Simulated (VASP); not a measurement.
# ZnSe in VASP: notebook, part 2 of 2

VASP 6.6.1. The steps go on from the part before.

## Step 3: Single point, PBE (strain -2.1%)

Contents of INCAR:

```
PREC = Accurate ; ENCUT = 520
EDIFF = 1E-6 ; ISMEAR = 0
SIGMA = 0.01 ; LREAL = False
LASPH = True ; NELM = 80
ALGO = Normal ; ISIF = 2
LWAVE = False ; LCHARG = False
GGA = PE ; NBANDS = 16
```

Contents of KPOINTS:

```
regular mesh
0
Gamma
  4 4 4
```

Contents of POSCAR:

```
ZnSe
1.0
    0.0000000000      2.7737934861      2.7737934861
    2.7737934861      0.0000000000      2.7737934861
    2.7737934861      2.7737934861      0.0000000000
Zn Se
1 1
Direct
    0.0000000000      0.0000000000      0.0000000000
    0.2500000000      0.2500000000      0.2500000000
```

Potentials or basis: VASP PAW PBE potentials, release 64 (Zn, Se).

On the command line:

```console
$ cat potpaw_PBE.64/Zn/POTCAR potpaw_PBE.64/Se/POTCAR > POTCAR
$ mpirun -np 1 vasp_std > vasp.out
```

OUTCAR:

```text
PREC = Accurate
   ENCUT = 520
   EDIFF = 1E-6
   ISMEAR = 0
   LREAL = False
   LASPH = True
   NELM = 80
   ISIF = 2
   GGA = PE

 ion  position               nearest neighbor table
   1  0.000  0.000  0.000-   2 2.40   2 2.40   2 2.40   2 2.40
   2  0.250  0.250  0.250-   1 2.40   1 2.40   1 2.40   1 2.40

  LATTYP: Found a face centered cubic cell.
 ALAT       =     5.5475869722

  Lattice vectors:

 A1 = (   0.0000000000,   2.7737934861,   2.7737934861)
 A2 = (   2.7737934861,   0.0000000000,   2.7737934861)
 A3 = (   2.7737934861,   2.7737934861,   0.0000000000)

Analysis of symmetry for initial positions (statically):
=====================================================================
 Subroutine PRICEL returns:
 Original cell was already a primitive cell.

 Routine SETGRP: Setting up the symmetry group for a
 face centered cubic supercell.

 Subroutine GETGRP returns: Found 24 space group operations
 (whereof 24 operations were pure point group operations)
 out of a pool of 48 trial point group operations.

The static configuration has the point symmetry T_d .

Analysis of symmetry for dynamics (positions and initial velocities):
=====================================================================
 Subroutine PRICEL returns:
 Original cell was already a primitive cell.

 Routine SETGRP: Setting up the symmetry group for a
 face centered cubic supercell.

 Subroutine GETGRP returns: Found 24 space group operations
 (whereof 24 operations were pure point group operations)
 out of a pool of 48 trial point group operations.

The dynamic configuration has the point symmetry T_d .

 Subroutine INISYM returns: Found 24 space group operations
 (whereof 24 operations are pure point group operations),
 and found     1 'primitive' translations

----------------------------------------------------------------------------------------
[... 93 lines left out ...]
   IALGO  =     38    algorithm
   IMIX   =      4    mixing-type and parameters
     AMIX     =   0.40;   BMIX     =  1.00
     AMIX_MAG =   1.60;   BMIX_MAG =  1.00
  volume/ion in A,a.u.               =      21.34       144.02
  Fermi-wavevector in a.u.,A,eV,Ry     =   1.227670  2.319959 20.506333  1.507173
  Thomas-Fermi vector in A             =   2.362624
   LORBIT       =      0    0 simple, 1 ext, 2 COOP (PROOUT), +10 PAW based schemes
   GGA     = PE    functional components
   LHFCALC =     F    Hartree Fock is set to
   AEXX    =    0.0000 exact exchange contribution
   IVDW    =     0    specifies the selected vdW correction
   LEPSILON=     F    determine dielectric tensor
   LRPA    =     F    only Hartree local field effects (RPA)
 non-spin polarized calculation
 Gauss-broadening in eV      SIGMA  =   0.01
  energy-cutoff  :      520.00
  volume of cell :       42.68
 maximum number of plane-waves:      1174
 NGX is ok and might be reduce to    30
   NGX = 15   NGY = 15   NGZ = 15

 number of electron      17.9999986 magnetization

 Free energy of the ion-electron system (eV)
  ---------------------------------------------------
  ext. energy  EPLUGINS =         0.00000000
  ---------------------------------------------------
  free energy    TOTEN  =        -5.86374756 eV

  energy without entropy =       -5.86374756  energy(sigma->0) =       -5.86374756

 E-fermi :   2.3365     XC(G=0):  -9.6035

 val. band max:        2.2181749876   @ k =   0.0000   0.0000   0.0000
 cond. band min:       3.7634707076   @ k =   0.0000   0.0000   0.0000
 fundamental gap:      1.5452957199
 Fermi energy:         2.3365380568

 k-point     1 :       0.0000    0.0000    0.0000
  band No.  band energies     occupation
      1     -11.4720      2.00000
      2      -4.6123      2.00000
      3      -4.6123      2.00000
      4      -4.6123      2.00000
      5      -4.1847      2.00000
      6      -4.1847      2.00000
[... 129 lines left out ...]
      3      -4.3707      2.00000
      4      -4.2331      2.00000
      5      -4.2183      2.00000
      6      -3.8282      2.00000
[... 8 lines left out ...]
     15      16.3304      0.00000
     16      16.6656      0.00000

------------------------ aborting loop because EDIFF is reached ----------------------------------------

  FORCE on cell =-STRESS in cart. coord.  units (eV):
  Direction    XX          YY          ZZ          XY          YZ          ZX
  --------------------------------------------------------------------------------------
  -------------------------------------------------------------------------------------
  Total        2.0516951      2.0516951      2.0516951     -0.0000000     -0.0000000     -0.0000000
  in kB       77.0142422     77.0142422     77.0142422     -0.0000000     -0.0000000     -0.0000000
  external PRESSURE =      77.0142422 kB  Pullay stress =       0.0000000 kB

 VOLUME and BASIS-vectors are now :
 -----------------------------------------------------------------------------
  energy-cutoff  :      520.00
  volume of cell :       42.68
      direct lattice vectors                 reciprocal lattice vectors
     0.000000000  2.773793486  2.773793486    -0.180258553  0.180258553  0.180258553
     2.773793486  0.000000000  2.773793486     0.180258553 -0.180258553  0.180258553
     2.773793486  2.773793486  0.000000000     0.180258553  0.180258553 -0.180258553

 POSITION                                       TOTAL-FORCE (eV/Angst)
 -----------------------------------------------------------------------------------
      0.00000      0.00000      0.00000        -0.000000     -0.000000     -0.000000
      1.38690      1.38690      1.38690         0.000000      0.000000      0.000000
 -----------------------------------------------------------------------------------
    total drift:                                0.000001      0.000001      0.000001

  FREE ENERGIE OF THE ION-ELECTRON SYSTEM (eV)
  ---------------------------------------------------
  free  energy   TOTEN  =        -5.8637475563 eV

  energy  without entropy=       -5.8637475563  energy(sigma->0) =       -5.86374756
```

OSZICAR:

```text
N       E                     dE             d eps       ncg     rms          rms(c)
DAV:   1     0.858635329363E+02    0.85864E+02   -0.85910E+03   256   0.130E+03
DAV:   2    -0.942951747113E+00   -0.86806E+02   -0.81605E+02   288   0.250E+02
DAV:   3    -0.613126402924E+01   -0.51883E+01   -0.51761E+01   312   0.600E+01
DAV:   4    -0.616979073853E+01   -0.38527E-01   -0.38524E-01   304   0.575E+00
DAV:   5    -0.616997040687E+01   -0.17967E-03   -0.17966E-03   320   0.343E-01    0.538E+00
DAV:   6    -0.588651436649E+01    0.28346E+00   -0.54992E-01   352   0.247E+01    0.406E+00
DAV:   7    -0.586335489755E+01    0.23159E-01   -0.17549E-01   304   0.372E+00    0.171E+00
DAV:   8    -0.586334828374E+01    0.66138E-05   -0.51520E-03   336   0.821E-01    0.491E-01
DAV:   9    -0.586363256482E+01   -0.28428E-03   -0.13084E-03   272   0.278E-01    0.661E-02
DAV:  10    -0.586376075030E+01   -0.12819E-03   -0.26441E-04   304   0.125E-01    0.287E-02
DAV:  11    -0.586374620844E+01    0.14542E-04   -0.53398E-05   344   0.658E-02    0.638E-03
DAV:  12    -0.586374727154E+01   -0.10631E-05   -0.73040E-06   296   0.162E-02    0.240E-03
DAV:  13    -0.586374755635E+01   -0.28480E-06   -0.40384E-07   240   0.511E-03
   1 F= -.58637476E+01 E0= -.58637476E+01  d E =-.378811E-64
```

It took 12 s on 1 thread of Intel Xeon 8259CL, shared host; peak memory 0.16 GiB.

Results:

```
Free energy            : -5.8637 eV
Pressure               : 7.7 GPa
Band gap on the k mesh : 1.55 eV
```

Caveat: the k points lie up to 0.49 Å⁻¹ apart; the cell differs from its parent crystal (strain -2.1%).

## Step 4: Single point, PBE (shear xy strain -1.2%)

Contents of INCAR:

```
PREC = Accurate
ENCUT = 520
EDIFF = 1E-6
ISMEAR = 0
SIGMA = 0.01
LREAL = F
LASPH = T
NELM = 60
ALGO = Normal
ISIF = 2
LWAVE = F
LCHARG = F
GGA = PE
NBANDS = 16
```

KPOINTS is that of step 3.

Contents of POSCAR:

```
ZnSe
1.0
   -0.0177026542      2.8324246769      2.8324246769
    2.8324246769     -0.0177026542      2.8324246769
    2.8147220227      2.8147220227      0.0000000000
Zn Se
1 1
Direct
   -0.0010593292     -0.0010593292      0.0010593292
    0.2510593292      0.2510593292      0.2489406708
```

On the command line:

```console
$ cat potpaw_PBE.64/Zn/POTCAR potpaw_PBE.64/Se/POTCAR > POTCAR
$ mpirun -np 1 vasp_std > vasp.out
```

Run time: 19 s. Hardware: 1 thread of Intel Xeon 8259CL, shared host; peak memory 0.17 GiB.

The run converged. Its results:

- Free energy: -5.9511 eV
- Pressure: 2.8 GPa
- Largest force: 0.004 eV/Å
- Band gap on the k mesh: 1.25 eV

Forces on the atoms (eV/Å):
```
Zn   0.000  0.000 -0.004
Se   0.000  0.000  0.004
```

Stress tensor (GPa, compression positive):
```
2.79 0.49 0.00
0.49 2.79 0.00
0.00 0.00 2.79
```

Levels at points of the mesh, in eV from the valence-band top:
```tsv
k point	band 5	band 6	band 7	band 8	band 9	band 10	band 11	band 12	band 13	band 14
(0.00, 0.00, 0.00)	-6.25	-6.25	-0.07	-0.04	0.00	1.25	5.67	5.74	5.82	9.88
(0.50, 0.00, 0.00)	-6.23	-6.09	-5.30	-0.91	-0.87	2.54	6.34	6.37	8.54	10.93
(0.50, 0.50, 0.00)	-6.20	-6.07	-4.81	-2.30	-2.17	2.90	3.43	10.72	11.20	11.22
(0.00, 0.00, 0.50)	-6.23	-6.08	-5.27	-0.95	-0.91	2.44	6.27	6.30	8.53	10.95
(0.50, 0.00, 0.50)	-6.20	-6.07	-4.81	-2.23	-2.23	2.92	3.41	10.69	11.20	11.24
```

Caveat: the k points lie up to 0.48 Å⁻¹ apart; the cell differs from its parent crystal (shear xy strain -1.2%).

## Step 5: Single point, PBE (strain -2.1%)

Contents of INCAR:

```
PREC     = Accurate       # precision mode
ENCUT    = 520            # plane-wave cutoff, eV
EDIFF    = 1E-7           # SCF threshold, eV
ISMEAR   = -1             # smearing method
SIGMA    = 0.02           # smearing width, eV
LREAL    = F              # projectors in reciprocal space
LASPH    = T              # aspherical terms in the spheres
NELM     = 100            # most SCF steps
ALGO     = Normal         # electronic algorithm
ISIF     = 2              # what is computed and relaxed
LWAVE    = F              # write WAVECAR
LCHARG   = F              # write CHGCAR
GGA      = PE             # functional
NBANDS   = 16             # bands
```

Contents of KPOINTS:

```
Automatic mesh
0
Gamma
  8 8 8
```

Contents of POSCAR:

```
ZnSe
1.0
    0.0000000000      2.7737934861      2.7737934861
    2.7737934861      0.0000000000      2.7737934861
    2.7737934861      2.7737934861      0.0000000000
Zn Se
1 1
Direct
    0.0000000000      0.0000000000      0.0000000000
    0.2500000000      0.2500000000      0.2500000000
```

On the command line:

```console
$ cat potpaw_PBE.64/Zn/POTCAR potpaw_PBE.64/Se/POTCAR > POTCAR
$ mpirun -np 1 vasp_std > vasp.out
```

Run time: 35 s. Hardware: 1 thread of Intel Xeon 8259CL, shared host; peak memory 0.18 GiB.

Results (log left out):

- Free energy: -5.9374 eV
- Pressure: 7.3 GPa
- Band gap on the k mesh: 1.56 eV

Levels at points of the mesh, in eV from the valence-band top:
```csv
k point,band 7,band 8,band 9,band 10,band 11,band 12
"(0.00, 0.00, 0.00)",0.00,0.00,0.00,1.56,5.77,5.77
"(0.50, 0.00, 0.00)",-5.66,-0.97,-0.97,2.65,6.36,6.36
"(0.50, 0.50, 0.00)",-5.04,-2.43,-2.43,2.83,3.44,11.23
```

Caveat: the cell differs from its parent crystal (strain -2.1%); the cell stands under pressure.

## Step 6: Overview

| cell | k mesh | smearing | gap on the mesh (eV) | pressure (GPa) |
| --- | --- | --- | --- | --- |
| a = 4.006 Å, angles 60.0°, 2 atoms, atomic positions A | 4 × 4 × 4 | gaussian 0.01 eV | 1.28 | 2.8 |
| a = 3.923 Å, angles 60.0°, 2 atoms, atomic positions A | 4 × 4 × 4 | gaussian 0.01 eV | 1.55 | 7.7 |
| a = 4.006, b = 4.006, c = 3.981 Å, angles 60.2, 60.2, 60.4°, 2 atoms, atomic positions B | 4 × 4 × 4 | gaussian 0.01 eV | 1.25 | 2.8 |
| a = 3.923 Å, angles 60.0°, 2 atoms, atomic positions A | 8 × 8 × 8 | fermi-dirac 0.02 eV | 1.56 | 7.3 |

Alike in all rows: task single point; level PBE; potentials or basis VASP PAW PBE potentials, release 64 (Zn, Se); no spin polarisation; cutoff (eV) 520.

Caveats: some runs use coarse meshes; the cell stands under pressure (at least some runs).

Total energies depend on the potentials used, so only differences within one code and one set of settings carry meaning.
